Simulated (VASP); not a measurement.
# InAs (R3m) in VASP: single point with PBEsol

Aim: the single point of InAs with PBEsol.

Program: VASP 6.6.1. These are calculated values, not measurements. Logs are shortened: lines on timing, memory, paths and dates and some standing lists are left out, and cuts for length are marked.

### 1 The cell of the first run

The structure is trigonal, space group R3m (No. 160). The conventional cell has a = 4.347 Å, b = 4.347 Å, c = 10.479 Å, α = 90.00°, β = 90.00°, γ = 120.00°. In (site symmetry 3m) has 4 As at 2.64 to 2.65 Å within 3.5 Å. As (site symmetry 3m) has 4 In at 2.64 to 2.65 Å within 3.5 Å.

### 2 Single point, PBEsol

File INCAR:

```
ALGO = Normal
EDIFF = 1E-6
ENCUT = 500
GGA = PS
GGA_COMPAT = F
ISIF = 2
ISMEAR = 0
LASPH = T
LCHARG = F
LREAL = F
LWAVE = F
NBANDS = 16
NELM = 120
PREC = Accurate
SIGMA = 0.01
```

File KPOINTS:

```
k-points
0
Gamma
  12 12 12
```

File POSCAR:

```
InAs
1.0
   -0.0327519013      3.0413728895      3.0413728895
    3.0413728895     -0.0327519013      3.0413728895
    3.0413728895      3.0413728895     -0.0327519013
In As
1 1
Direct
   -0.0008813323     -0.0008813323     -0.0008813323
    0.2508813323      0.2508813323      0.2508813323
```

Potentials or basis: VASP PAW PBE potentials, release 64 (In_d, As).

Run with:

```
cat potpaw_PBE.64/In_d/POTCAR potpaw_PBE.64/As/POTCAR > POTCAR
mpirun -np 1 vasp_std > vasp.out
```

OUTCAR:

```text
EDIFF = 1E-6
   ENCUT = 500
   GGA = PS
   ISIF = 2
   ISMEAR = 0
   LASPH = T
   LREAL = F
   NELM = 120
   PREC = Accurate

 ion  position               nearest neighbor table
   1  0.999  0.999  0.999-   2 2.64   2 2.65   2 2.65   2 2.65
   2  0.251  0.251  0.251-   1 2.64   1 2.65   1 2.65   1 2.65

  LATTYP: Found a trigonal (rhomboedric) cell.
 ALAT       =     4.3012754844
 COS(alpha) =     0.4892028459

  Lattice vectors:

 A1 = (  -0.0327519013,   3.0413728895,   3.0413728895)
 A2 = (   3.0413728895,  -0.0327519013,   3.0413728895)
 A3 = (   3.0413728895,   3.0413728895,  -0.0327519013)

Analysis of symmetry for initial positions (statically):
=====================================================================
 Subroutine PRICEL returns:
 Original cell was already a primitive cell.

 Routine SETGRP: Setting up the symmetry group for a
 trigonal (rhombohedral) supercell.

 Subroutine GETGRP returns: Found  6 space group operations
 (whereof  6 operations were pure point group operations)
 out of a pool of 12 trial point group operations.

The static configuration has the point symmetry C_3v.

Analysis of symmetry for dynamics (positions and initial velocities):
=====================================================================
 Subroutine PRICEL returns:
 Original cell was already a primitive cell.

 Routine SETGRP: Setting up the symmetry group for a
 trigonal (rhombohedral) supercell.

 Subroutine GETGRP returns: Found  6 space group operations
 (whereof  6 operations were pure point group operations)
 out of a pool of 12 trial point group operations.

The dynamic configuration has the point symmetry C_3v.

 Subroutine INISYM returns: Found  6 space group operations
 (whereof  6 operations are pure point group operations),
 and found     1 'primitive' translations

----------------------------------------------------------------------------------------

                                     Primitive cell

  volume of cell :      57.1739

  direct lattice vectors                    reciprocal lattice vectors
    -0.032751901  3.041372889  3.041372889    -0.161767418  0.163528420  0.163528420
     3.041372889 -0.032751901  3.041372889     0.163528420 -0.161767418  0.163528420
     3.041372889  3.041372889 -0.032751901     0.163528420  0.163528420 -0.161767418

  length of vectors
     4.301275484  4.301275484  4.301275484     0.282226480  0.282226480  0.282226480

  position of ions in fractional coordinates (direct lattice)
     0.999118668  0.999118668  0.999118668
     0.250881332  0.250881332  0.250881332

  ion indices of the primitive-cell ions
   primitive index   ion index
                 1           1
                 2           2

----------------------------------------------------------------------------------------

 KPOINTS: k-points

Automatic generation of k-mesh.
 Grid dimensions read from file:
 generate k-points for:   12   12   12

 Generating k-lattice:

  Cartesian coordinates                     Fractional coordinates (reciprocal lattice)
    -0.013480618  0.013627368  0.013627368     0.083333333 -0.000000000 -0.000000000
     0.013627368 -0.013480618  0.013627368    -0.000000000  0.083333333 -0.000000000
     0.013627368  0.013627368 -0.013480618    -0.000000000 -0.000000000  0.083333333

  Length of vectors
     0.023518873  0.023518873  0.023518873

  Shift w.r.t. Gamma in fractional coordinates (k-lattice)
     0.000000000  0.000000000  0.000000000

 Subroutine IBZKPT returns following result:
 ===========================================

 Found    189 irreducible k-points:

 Following reciprocal coordinates:
            Coordinates               Weight
  0.000000  0.000000  0.000000      1.000000
  0.083333  0.000000 -0.000000      6.000000
  0.166667 -0.000000 -0.000000      6.000000
  0.250000 -0.000000 -0.000000      6.000000
  0.333333  0.000000  0.000000      6.000000
  0.416667  0.000000  0.000000      6.000000
[... 16 lines left out ...]
  0.500000  0.166667 -0.000000     12.000000
 -0.416667  0.166667 -0.000000     12.000000
 [... further k-points ...]
   k-points           NKPTS =    189   k-points in BZ     NKDIM =    189   number of bands    NBANDS=     16
   number of dos      NEDOS =    301   number of ions     NIONS =      2
   total plane-waves  NPLWV =  32768
   dimension x,y,z NGX =    32 NGY =   32 NGZ =   32
   dimension x,y,z NGXF=    64 NGYF=   64 NGZF=   64
   ions per type =               1   1
   NGX,Y,Z   is equivalent  to a cutoff of  12.37, 12.37, 12.37 a.u.
   NGXF,Y,Z  is equivalent  to a cutoff of  24.74, 24.74, 24.74 a.u.
 SYSTEM =  unknown system
   PREC   = accura    normal or accurate (medium, high low for compatibility)
   ISTART =      0    job   : 0-new  1-cont  2-samecut
   ICHARG =      2    charge: 1-file 2-atom 10-const
   ISPIN  =      1    spin polarized calculation?
   LNONCOLLINEAR =      F non collinear calculations
   LSORBIT =      F    spin-orbit coupling
   LASPH  =      T    aspherical Exc in radial PAW
   ENCUT  =  500.0 eV  36.75 Ry    6.06 a.u.   7.84  7.84  7.84*2*pi/ulx,y,z
   NELM   =    120;   NELMIN=  2; NELMDL= -5     # of ELM steps
   EDIFF  = 0.1E-05   stopping-criterion for ELM
   LREAL  =      F    real-space projection
   EDIFFG = 0.1E-04   stopping-criterion for IOM
   NSW    =      0    number of steps for IOM
   IBRION =     -1    ionic relax: 0-MD 1-quasi-New 2-CG
   NFREE  =      0    steps in history (QN), initial steepest desc. (CG)
   ISIF   =      2    stress and relaxation
   ISYM   =      2    0-nonsym 1-usesym 2-fastsym
   POTIM  = 0.5000    time-step for ionic-motion
   TEBEG  =    0.0;   TEEND  =   0.0 temperature during run
   PSTRESS=    0.0 pullay stress
   NELECT =      18.0000    total number of electrons
   NUPDOWN=      -1.0000    fix difference up-down
   EMIN   =  10.00;   EMAX   =-10.00  energy-range for DOS
   EFERMI =   0.00;   METHOD = LEGACY
   ISMEAR =     0;   SIGMA  =   0.01  broadening in eV -4-tet -1-fermi 0-gaus
   EFERMI_NEDOS =   21; number of points for ismear=-14 and -15
   IALGO  =     38    algorithm
   IMIX   =      4    mixing-type and parameters
     AMIX     =   0.40;   BMIX     =  1.00
     AMIX_MAG =   1.60;   BMIX_MAG =  1.00
  volume/ion in A,a.u.               =      28.59       192.91
  Fermi-wavevector in a.u.,A,eV,Ry     =   1.113695  2.104579 16.875538  1.240317
  Thomas-Fermi vector in A             =   2.250283
   LORBIT       =      0    0 simple, 1 ext, 2 COOP (PROOUT), +10 PAW based schemes
   GGA     = PS    functional components
   LHFCALC =     F    Hartree Fock is set to
   AEXX    =    0.0000 exact exchange contribution
   IVDW    =     0    specifies the selected vdW correction
   LEPSILON=     F    determine dielectric tensor
   LRPA    =     F    only Hartree local field effects (RPA)
 non-spin polarized calculation
 Gauss-broadening in eV      SIGMA  =   0.01
  energy-cutoff  :      500.00
  volume of cell :       57.17
 maximum number of plane-waves:      1464
   NGX = 15   NGY = 15   NGZ = 15

 number of electron      17.9999999 magnetization

 Free energy of the ion-electron system (eV)
  ---------------------------------------------------
  ext. energy  EPLUGINS =         0.00000000
  ---------------------------------------------------
  free energy    TOTEN  =        -8.48718084 eV

  energy without entropy =       -8.48718084  energy(sigma->0) =       -8.48718084

 E-fermi :   4.0634     XC(G=0):  -9.1385

 val. band max:        4.0058092020   @ k =   0.0833   0.0000  -0.0000
 cond. band min:       4.1055924811   @ k =   0.0000   0.0000   0.0000
 fundamental gap:      0.0997832791
 Fermi energy:         4.0634489942

 k-point     1 :       0.0000    0.0000    0.0000
  band No.  band energies     occupation
      1     -10.2281      2.00000
      2     -10.2272      2.00000
      3     -10.2272      2.00000
      4     -10.1132      2.00000
      5     -10.1132      2.00000
      6      -7.6384      2.00000
[... 8 lines left out ...]
     15      13.6170      0.00000
     16      13.6170      0.00000

 k-point     2 :       0.0833    0.0000   -0.0000
  band No.  band energies     occupation
      1     -10.2355      2.00000
      2     -10.2256      2.00000
      3     -10.2248      2.00000
      4     -10.1133      2.00000
      5     -10.1131      2.00000
      6      -7.5703      2.00000
[... 8 lines left out ...]
     15      13.0175      0.00000
     16      13.0709      0.00000

 k-point     3 :       0.1667   -0.0000   -0.0000
  band No.  band energies     occupation
      1     -10.2570      2.00000
      2     -10.2193      2.00000
      3     -10.2186      2.00000
      4     -10.1133      2.00000
      5     -10.1128      2.00000
      6      -7.3734      2.00000
[... 8 lines left out ...]
     15      12.4969      0.00000
     16      12.6080      0.00000

 k-point     4 :       0.2500   -0.0000   -0.0000
  band No.  band energies     occupation
      1     -10.2849      2.00000
      2     -10.2116      2.00000
      3     -10.2109      2.00000
      4     -10.1126      2.00000
      5     -10.1115      2.00000
      6      -7.0725      2.00000
[... 8 lines left out ...]
     15      12.4232      0.00000
     16      12.5911      0.00000

 k-point     5 :       0.3333    0.0000    0.0000
  band No.  band energies     occupation
      1     -10.3113      2.00000
      2     -10.2050      2.00000
      3     -10.2043      2.00000
      4     -10.1107      2.00000
      5     -10.1089      2.00000
      6      -6.7177      2.00000
[... 8 lines left out ...]
     15      12.8817      0.00000
     16      13.1066      0.00000

 k-point     6 :       0.4167    0.0000    0.0000
  band No.  band energies     occupation
      1     -10.3300      2.00000
      2     -10.2011      2.00000
      3     -10.2003      2.00000
      4     -10.1084      2.00000
      5     -10.1061      2.00000
      6      -6.4038      2.00000
[... 8 lines left out ...]
     15      13.7446      0.00000
     16      14.0084      0.00000

 k-point     7 :       0.5000   -0.0000   -0.0000
  band No.  band energies     occupation
      1     -10.3366      2.00000
      2     -10.1998      2.00000
      3     -10.1990      2.00000
      4     -10.1073      2.00000
      5     -10.1049      2.00000
      6      -6.2715      2.00000
[... 8 lines left out ...]
     15      14.4455      0.00000
     16      14.6960      0.00000

 k-point     8 :       0.0833    0.0833   -0.0000
  band No.  band energies     occupation
      1     -10.2413      2.00000
      2     -10.2231      2.00000
      3     -10.2224      2.00000
      4     -10.1149      2.00000
      5     -10.1118      2.00000
      6      -7.5467      2.00000
[... 8 lines left out ...]
     15      12.3433      0.00000
     16      13.6916      0.00000

 k-point     9 :       0.1667    0.0833   -0.0000
  band No.  band energies     occupation
      1     -10.2592      2.00000
      2     -10.2172      2.00000
      3     -10.2168      2.00000
      4     -10.1166      2.00000
      5     -10.1104      2.00000
      6      -7.3920      2.00000
[... 8 lines left out ...]
     15      12.5919      0.00000
     16      13.3493      0.00000
[... 172 lines left out ...]
 k-point    19 :       0.1667    0.1667   -0.0000
  band No.  band energies     occupation
      1     -10.2761      2.00000
      2     -10.2103      2.00000
      3     -10.2091      2.00000
      4     -10.1204      2.00000
      5     -10.1080      2.00000
      6      -7.2823      2.00000
[... 8 lines left out ...]
     15      13.1707      0.00000
     16      13.9138      0.00000

 k-point    20 :       0.2500    0.1667    0.0000
  band No.  band energies     occupation
      1     -10.2982      2.00000
      2     -10.2019      2.00000
      3     -10.2015      2.00000
      4     -10.1233      2.00000
      5     -10.1057      2.00000
      6      -7.0569      2.00000
[... 8 lines left out ...]
     15      13.8307      0.00000
     16      13.8861      0.00000

 k-point    21 :       0.3333    0.1667    0.0000
  band No.  band energies     occupation
      1     -10.3199      2.00000
      2     -10.1962      2.00000
      3     -10.1941      2.00000
      4     -10.1240      2.00000
      5     -10.1035      2.00000
      6      -6.7467      2.00000
[... 8 lines left out ...]
     15      13.8641      0.00000
     16      14.0827      0.00000

 k-point    22 :       0.4167    0.1667   -0.0000
  band No.  band energies     occupation
      1     -10.3370      2.00000
      2     -10.1932      2.00000
      3     -10.1892      2.00000
      4     -10.1217      2.00000
      5     -10.1024      2.00000
      6      -6.4136      2.00000
[... 8 lines left out ...]
     15      13.9085      0.00000
     16      14.7026      0.00000

 k-point    23 :       0.5000    0.1667   -0.0000
  band No.  band energies     occupation
      1     -10.3462      2.00000
      2     -10.1924      2.00000
      3     -10.1875      2.00000
      4     -10.1176      2.00000
      5     -10.1034      2.00000
      6      -6.1661      2.00000
[... 8 lines left out ...]
     15      14.1683      0.00000
     16      14.7512      0.00000

 k-point    24 :      -0.4167    0.1667   -0.0000
  band No.  band energies     occupation
      1     -10.3455      2.00000
      2     -10.1931      2.00000
      3     -10.1888      2.00000
      4     -10.1134      2.00000
      5     -10.1070      2.00000
      6      -6.1305      2.00000
[... 8 lines left out ...]
     15      13.6119      0.00000
     16      13.9486      0.00000

 [... further k-points ...]

------------------------ aborting loop because EDIFF is reached ----------------------------------------

  FORCE on cell =-STRESS in cart. coord.  units (eV):
  Direction    XX          YY          ZZ          XY          YZ          ZX
  --------------------------------------------------------------------------------------
  -------------------------------------------------------------------------------------
  Total       -0.2393872     -0.2393872     -0.2393872      0.1337213      0.1337213      0.1337213
  in kB       -6.7083162     -6.7083162     -6.7083162      3.7472538      3.7472538      3.7472538
  external PRESSURE =      -6.7083162 kB  Pullay stress =       0.0000000 kB

 VOLUME and BASIS-vectors are now :
 -----------------------------------------------------------------------------
  energy-cutoff  :      500.00
  volume of cell :       57.17
      direct lattice vectors                 reciprocal lattice vectors
    -0.032751901  3.041372889  3.041372889    -0.161767418  0.163528420  0.163528420
     3.041372889 -0.032751901  3.041372889     0.163528420 -0.161767418  0.163528420
     3.041372889  3.041372889 -0.032751901     0.163528420  0.163528420 -0.161767418

 POSITION                                       TOTAL-FORCE (eV/Angst)
 -----------------------------------------------------------------------------------
      6.04466      6.04466      6.04466        -0.002062     -0.002062     -0.002062
      1.51783      1.51783      1.51783         0.002062      0.002062      0.002062
 -----------------------------------------------------------------------------------
    total drift:                               -0.000417     -0.000417     -0.000417

  FREE ENERGIE OF THE ION-ELECTRON SYSTEM (eV)
  ---------------------------------------------------
  free  energy   TOTEN  =        -8.4871808427 eV

  energy  without entropy=       -8.4871808427  energy(sigma->0) =       -8.48718084
```

Wall time 87 s (1 thread of AMD EPYC 7R43 (Zen 3), shared host); peak memory 0.27 GiB.

What came out:

```yaml
Free_energy: -8.4872 eV
Pressure: -0.7 GPa
Largest_force: 0.004 eV/Å
Band_gap_on_the_k_mesh: 0.10 eV
```

Forces in eV/Å, atoms in the order of the input:
```
In  -0.002 -0.002 -0.002
As   0.002  0.002  0.002
```

Stress tensor (GPa, compression positive):
```
-0.67  0.37  0.37
 0.37 -0.67  0.37
 0.37  0.37 -0.67
```

Levels at points of the mesh, in eV from the valence-band top:
```csv
k point,band 6,band 7,band 8,band 9,band 10,band 11,band 12,band 13
"(0.00, 0.00, 0.00)",-11.64,-0.43,0.00,0.00,0.10,3.82,3.82,3.98
"(0.50, 0.00, 0.00)",-10.28,-5.63,-0.93,-0.86,0.88,4.64,4.68,6.72
"(0.50, 0.50, 0.00)",-9.75,-5.71,-2.25,-2.15,1.51,2.02,8.80,9.03
"(0.50, 0.50, 0.50)",-10.21,-5.58,-0.98,-0.98,0.71,4.56,4.56,6.66
```

Caveat: semilocal functionals underestimate gaps, and a narrow one can read as zero; the PAW data sets were made with another functional, which shifts forces and pressure a little; spin-orbit coupling is left out, which moves the levels of the heavy elements.
